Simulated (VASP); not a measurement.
A run of VASP 6.6.1 is set up as follows.

The input INCAR:

```
PREC     = Accurate       # precision mode
ENCUT    = 600            # plane-wave cutoff, eV
EDIFF    = 1E-7           # SCF threshold, eV
ISMEAR   = -1             # smearing method
SIGMA    = 0.02           # smearing width, eV
LREAL    = False          # projectors in reciprocal space
LASPH    = True           # aspherical terms in the spheres
NELM     = 60             # most SCF steps
ALGO     = Normal         # electronic algorithm
ISIF     = 3              # what is computed and relaxed
LWAVE    = False          # write WAVECAR
LCHARG   = False          # write CHGCAR
GGA      = PE             # functional
IVDW     = 13             # dispersion correction
IBRION   = 2              # ionic algorithm
NSW      = 80             # ionic steps
EDIFFG   = -0.005         # ionic threshold
```

File KPOINTS:

```
regular mesh
0
Gamma
  8 8 8
```

POSCAR

```
As
1.0
    1.8944516603      1.0937621760      3.3654717488
   -1.8944516603      1.0937621760      3.3654717488
    0.0000000000     -2.1875243521      3.3654717488
As
2
Direct
    0.7700882050      0.7700882050      0.7700882050
    0.2299117950      0.2299117950      0.2299117950
```

Potentials or basis: VASP PAW PBE potentials, release 64 (As).

Launch:

```bash
$ cat potpaw_PBE.64/As/POTCAR > POTCAR
$ mpirun -np 1 vasp_std > vasp.out
```

**Question.** Estimate the space group after relaxing (to 0.1 Å).

**Answer.** R-3m (No. 166).

**Question.** What does it give for the relaxed volume?

**Answer.** 20.96 Å³/atom.

**Question.** Estimate the relaxed cell.

**Answer.** a = 4.013 Å, b = 4.013 Å, c = 4.013 Å, α = 56.43°, β = 56.43°, γ = 56.43°.

Step by step:
| step | energy change (eV) | largest force (eV/Å) | pressure (GPa) | volume (Å³) |
| --- | --- | --- | --- | --- |
| 1 | 0.0000 | 0.0442 | 0.30 | 41.84 |
| 2 | -0.0001 | 0.0202 | -0.27 | 42.08 |
| 3 | -0.0002 | 0.0066 | -0.03 | 41.98 |
| 4 | -0.0002 | 0.0045 | -0.02 | 41.96 |
| 5 | -0.0002 | 0.0020 | 0.00 | 41.91 |

The PBE+D4 cell relaxation behind this (2 atoms in its input) took 59 s of wall time on one MPI rank of Intel Xeon Platinum 8488C (Sapphire Rapids). The host was shared, so the time is rough.
